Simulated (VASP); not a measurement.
# HC16 (a cell with a defect) in VASP: single point with PBE

Aim: the single point of HC16 (a cell with a defect) with PBE.

Program: VASP 6.6.1. These are calculated values, not measurements. Logs are shortened: lines on timing, memory, paths and dates and some standing lists are left out, and cuts for length are marked.

### 1 The cell of the first run

The cell holds a defect, 17 atoms: a = 5.049 Å, b = 5.049 Å, c = 5.049 Å, α = 60.00°, β = 60.00°, γ = 60.00°.

### 2 Single point, PBE

INCAR reads:

```
SYSTEM = HC16
PREC = Accurate ; ENCUT = 520
EDIFF = 1E-6 ; ISMEAR = 0
SIGMA = 0.05 ; LREAL = .FALSE.
LASPH = .TRUE. ; NELM = 120
ALGO = Normal ; ISIF = 2
LWAVE = .FALSE. ; LCHARG = .TRUE.
GGA = PE ; LELF = .TRUE.
LVHAR = .TRUE. ; NBANDS = 46
NELECT = 64.0 ; GGA_COMPAT = .FALSE.
```

KPOINTS reads:

```
regular mesh
0
G
  3 3 3
  0 0 0
```

POSCAR reads:

```
HC16
1.0
    0.0000000000      3.5700000000      3.5700000000
    3.5700000000      0.0000000000      3.5700000000
    3.5700000000      3.5700000000      0.0000000000
C H
16 1
Direct
   -0.0052222689     -0.0021567227      0.0056665266
    0.1183253501      0.1231682073      0.1303942577
   -0.0048854342      0.0057128852      0.5030481793
    0.1195463585      0.1258598039      0.6318869748
   -0.0066661064      0.4996128852      0.0066352941
    0.1189553221      0.6238749300      0.1302889356
   -0.0053492997      0.5007985994      0.5033607843
    0.1069462185      0.6368638655      0.6296333333
    0.4962449580     -0.0122962185      0.0141491597
    0.6216658263      0.1203983193      0.1305464986
    0.4954225490     -0.0055085434      0.5044964986
    0.6321376751      0.0904480392      0.6397553221
    0.4926135854      0.4947729692      0.0070634454
    0.6203584034      0.6175603641      0.1302225490
    0.4895289916      0.5300544818      0.4928443978
    0.6207929972      0.6233243697      0.6316602241
    0.3911231092      0.3162556022      0.6939992997
```

Potentials or basis: VASP PAW PBE potentials, release 64 (C, H).

Started as:

```sh
cat potpaw_PBE.64/C/POTCAR potpaw_PBE.64/H/POTCAR > POTCAR
mpirun -np 1 vasp_std > vasp.out
```

OUTCAR:

```text
SYSTEM = HC16
   PREC = Accurate
   ENCUT = 520
   EDIFF = 1E-6
   ISMEAR = 0
   LREAL = .FALSE.
   LASPH = .TRUE.
   NELM = 120
   ISIF = 2
   GGA = PE
   NELECT = 64.0

 ion  position               nearest neighbor table
   1  0.995  0.998  0.006-  10 1.54   2 1.54   4 1.54   6 1.54
   2  0.118  0.123  0.130-   3 1.54   1 1.54   5 1.55   9 1.56
   3  0.995  0.006  0.503-  12 1.50   8 1.52   2 1.54   4 1.54
   4  0.120  0.126  0.632-   3 1.54   1 1.54   7 1.55  11 1.55
   5  0.993  0.500  0.007-  14 1.54   6 1.54   2 1.55   8 1.56
   6  0.119  0.624  0.130-   7 1.54   5 1.54  13 1.54   1 1.54
   7  0.995  0.501  0.503-   6 1.54  16 1.54   8 1.55   4 1.55
   8  0.107  0.637  0.630-   3 1.52   7 1.55   5 1.56  15 1.58
   9  0.496  0.988  0.014-  14 1.53  10 1.54  12 1.55   2 1.56
  10  0.622  0.120  0.131-   1 1.54  11 1.54  13 1.54   9 1.54
  11  0.495  0.994  0.504-  12 1.52  16 1.53  10 1.54   4 1.55
  12  0.632  0.090  0.640-  17 1.20   3 1.50  11 1.52   9 1.55  15 1.81
  13  0.493  0.495  0.007-   6 1.54  14 1.54  10 1.54  16 1.55
  14  0.620  0.618  0.130-  15 1.50   9 1.53   5 1.54  13 1.54
  15  0.490  0.530  0.493-  17 1.17  14 1.50  16 1.50   8 1.58  12 1.81
  16  0.621  0.623  0.632-  15 1.50  11 1.53   7 1.54  13 1.55
  17  0.391  0.316  0.694-  15 1.17  12 1.20

  LATTYP: Found a face centered cubic cell.
 ALAT       =     7.1400000000

  Lattice vectors:

 A1 = (   0.0000000000,   3.5700000000,   3.5700000000)
 A2 = (   3.5700000000,   0.0000000000,   3.5700000000)
 A3 = (   3.5700000000,   3.5700000000,   0.0000000000)

Analysis of symmetry for initial positions (statically):
=====================================================================
 Subroutine PRICEL returns:
 Original cell was already a primitive cell.

 Routine SETGRP: Setting up the symmetry group for a
 face centered cubic supercell.

 Subroutine GETGRP returns: Found  1 space group operations
 (whereof  1 operations were pure point group operations)
 out of a pool of 48 trial point group operations.

The static configuration has the point symmetry C_1 .

Analysis of symmetry for dynamics (positions and initial velocities):
=====================================================================
 Subroutine PRICEL returns:
 Original cell was already a primitive cell.

 Routine SETGRP: Setting up the symmetry group for a
 face centered cubic supercell.

 Subroutine GETGRP returns: Found  1 space group operations
 (whereof  1 operations were pure point group operations)
 out of a pool of 48 trial point group operations.

The dynamic configuration has the point symmetry C_1 .

 Subroutine INISYM returns: Found  1 space group operations
[... 124 lines left out ...]
   POTIM  = 0.5000    time-step for ionic-motion
   TEBEG  =    0.0;   TEEND  =   0.0 temperature during run
   PSTRESS=    0.0 pullay stress
   NELECT =      64.0000    total number of electrons
   NUPDOWN=      -1.0000    fix difference up-down
   EMIN   =  10.00;   EMAX   =-10.00  energy-range for DOS
   EFERMI =   0.00;   METHOD = LEGACY
   ISMEAR =     0;   SIGMA  =   0.05  broadening in eV -4-tet -1-fermi 0-gaus
   EFERMI_NEDOS =   21; number of points for ismear=-14 and -15
   IALGO  =     38    algorithm
   IMIX   =      4    mixing-type and parameters
     AMIX     =   0.40;   BMIX     =  1.00
     AMIX_MAG =   1.60;   BMIX_MAG =  1.00
  volume/ion in A,a.u.               =       5.35        36.12
  Fermi-wavevector in a.u.,A,eV,Ry     =   1.455872  2.751200 28.838420  2.119564
  Thomas-Fermi vector in A             =   2.572856
   LORBIT       =      0    0 simple, 1 ext, 2 COOP (PROOUT), +10 PAW based schemes
   GGA     = PE    functional components
   LHFCALC =     F    Hartree Fock is set to
   AEXX    =    0.0000 exact exchange contribution
   IVDW    =     0    specifies the selected vdW correction
   LEPSILON=     F    determine dielectric tensor
   LRPA    =     F    only Hartree local field effects (RPA)
 non-spin polarized calculation
 Gauss-broadening in eV      SIGMA  =   0.05
  energy-cutoff  :      520.00
  volume of cell :       91.00
 maximum number of plane-waves:      2453
 NGX is ok and might be reduce to    40

 number of electron      64.0000001 magnetization

 Free energy of the ion-electron system (eV)
  ---------------------------------------------------
  ext. energy  EPLUGINS =         0.00000000
  ---------------------------------------------------
  free energy    TOTEN  =      -155.21345896 eV

  energy without entropy =     -155.21345896  energy(sigma->0) =     -155.21345896

 E-fermi :  10.1796     XC(G=0): -13.2419

 val. band max:        9.9087402830   @ k =   0.0000   0.0000   0.0000
 cond. band min:      12.3635841649   @ k =   0.0000   0.0000   0.0000
 fundamental gap:      2.4548438819
 Fermi energy:        10.1795834731

 k-point     1 :       0.0000    0.0000    0.0000
  band No.  band energies     occupation
      1     -11.9791      2.00000
      2      -6.8820      2.00000
      3      -6.0169      2.00000
      4      -5.9481      2.00000
      5      -5.8923      2.00000
      6      -4.7820      2.00000
[... 647 lines left out ...]
     43      19.1261      0.00000
     44      19.5112      0.00000
 [bands above 44 left out]

------------------------ aborting loop because EDIFF is reached ----------------------------------------

  FORCE on cell =-STRESS in cart. coord.  units (eV):
  Direction    XX          YY          ZZ          XY          YZ          ZX
  --------------------------------------------------------------------------------------
  -------------------------------------------------------------------------------------
  Total       -5.6421413     -5.4523140     -5.9317905     -2.7838775     -2.5252278      2.2326945
  in kB      -99.3390266    -95.9968092   -104.4387691    -49.0146666    -44.4607211     39.3101980
  external PRESSURE =     -99.9248683 kB  Pullay stress =       0.0000000 kB

 VOLUME and BASIS-vectors are now :
 -----------------------------------------------------------------------------
  energy-cutoff  :      520.00
  volume of cell :       91.00
      direct lattice vectors                 reciprocal lattice vectors
     0.000000000  3.570000000  3.570000000    -0.140056022  0.140056022  0.140056022
     3.570000000  0.000000000  3.570000000     0.140056022 -0.140056022  0.140056022
     3.570000000  3.570000000  0.000000000     0.140056022  0.140056022 -0.140056022

 POSITION                                       TOTAL-FORCE (eV/Angst)
 -----------------------------------------------------------------------------------
      3.58253      3.57159      7.11366         0.018777      0.012064     -0.010490
      0.90522      0.88793      0.86213        -0.014593      0.027404      0.004548
      1.81628      5.34844      3.57295         0.070147     -0.022414     -0.002466
      2.70516      2.68262      0.87610        -0.026158     -0.021259     -0.032962
      1.80731      3.56989      5.32982         0.074965      0.016573     -0.041146
      2.69237      0.88980      2.65190        -0.023557      0.005161      0.012325
[... 9 lines left out ...]
      4.48029      4.47126      4.44150        -0.010539      0.022419     -0.055423
      3.60661      3.87389      2.52534        -0.123245      0.097626      0.144064
 -----------------------------------------------------------------------------------
    total drift:                                0.000067     -0.000017     -0.000103

  FREE ENERGIE OF THE ION-ELECTRON SYSTEM (eV)
  ---------------------------------------------------
  free  energy   TOTEN  =      -155.2134589552 eV

  energy  without entropy=     -155.2134589552  energy(sigma->0) =     -155.21345896
```

OSZICAR:

```text
N       E                     dE             d eps       ncg     rms          rms(c)
DAV:   1     0.168705247883E+03    0.16871E+03   -0.34214E+04  1288   0.137E+03
DAV:   2    -0.146338091309E+03   -0.31504E+03   -0.29721E+03  1626   0.262E+02
DAV:   3    -0.159538861325E+03   -0.13201E+02   -0.13087E+02  1664   0.504E+01
DAV:   4    -0.159724189595E+03   -0.18533E+00   -0.18474E+00  1712   0.623E+00
DAV:   5    -0.159728259116E+03   -0.40695E-02   -0.40667E-02  1634   0.847E-01    0.158E+01
DAV:   6    -0.156431589281E+03    0.32967E+01   -0.22664E+00  1546   0.697E+00    0.939E+00
DAV:   7    -0.155204214601E+03    0.12274E+01   -0.31295E+00  1568   0.793E+00    0.218E+00
DAV:   8    -0.155211144152E+03   -0.69296E-02   -0.12581E-01  1636   0.186E+00    0.616E-01
DAV:   9    -0.155213440335E+03   -0.22962E-02   -0.13437E-02  1656   0.556E-01    0.109E-01
DAV:  10    -0.155213364803E+03    0.75532E-04   -0.63436E-04  1612   0.148E-01    0.612E-02
DAV:  11    -0.155213440508E+03   -0.75705E-04   -0.29582E-04  1680   0.932E-02    0.211E-02
DAV:  12    -0.155213453223E+03   -0.12716E-04   -0.33176E-05  1624   0.279E-02    0.998E-03
DAV:  13    -0.155213459010E+03   -0.57870E-05   -0.71905E-06  1536   0.146E-02    0.426E-03
DAV:  14    -0.155213458955E+03    0.55274E-07   -0.10807E-06   952   0.534E-03
   1 F= -.15521346E+03 E0= -.15521346E+03  d E =-.188705E-15
```

stdout:

```text
POSCAR found type information on POSCAR C H
 POSCAR found :  2 types and      17 ions
 scaLAPACK will be used
 -----------------------------------------------------------------------------
|                                                                             |
|                                                                             |
|     You have a (more or less) 'large supercell' and for larger cells it     |
|     might be more efficient to use real-space projection operators.         |
|     Therefore, try LREAL= Auto in the INCAR file.                           |
|     Mind: For very accurate calculation, you might also keep the            |
|     reciprocal projection scheme (i.e. LREAL=.FALSE.).                      |
|                                                                             |
 -----------------------------------------------------------------------------

 LDA part: xc-table for (Slater+PW92), standard interpolation
 POSCAR, INCAR and KPOINTS ok, starting setup
 FFT: planning ... GRIDC
 FFT: planning ... GRID_SOFT
 FFT: planning ... GRID
 WAVECAR not read
 entering main loop
 the old and the new charge density differ
 old charge density:    65.00000 new   64.00000
    0.158E+01
```

Run time: 86 s. Hardware: 1 thread of Intel Xeon (Emerald Rapids), shared host; peak memory 0.25 GiB.

Results:

| Item | Value |
| --- | --- |
| Free energy | -155.2135 eV |
| Largest force | 0.327 eV/Å |

Forces in eV/Å, atoms in the order of the input:
```
C    0.019  0.012 -0.010
C   -0.015  0.027  0.005
C    0.070 -0.022 -0.002
C   -0.026 -0.021 -0.033
C    0.075  0.017 -0.041
C   -0.024  0.005  0.012
C    0.031 -0.025 -0.008
C   -0.049  0.021  0.110
C    0.012  0.021  0.022
C   -0.015 -0.028 -0.003
C    0.047  0.079  0.072
C    0.151 -0.280  0.077
C   -0.027 -0.010  0.012
C    0.037  0.031 -0.018
C   -0.154  0.054 -0.283
C   -0.011  0.022 -0.055
H   -0.123  0.098  0.144
```

Levels at points of the mesh, in eV from the Fermi level:
```tsv
k point	band 30	band 31	band 32	band 33	band 34	band 35
(0.00, 0.00, 0.00)	-0.56	-0.46	-0.27	2.18	3.07	3.96
```

Caveat: the k points lie up to 0.51 Å⁻¹ apart; the cell carries a net charge on a neutralising background, which shifts energy and pressure; the cell is charged against a uniform background, so pressure and absolute levels hang on convention.
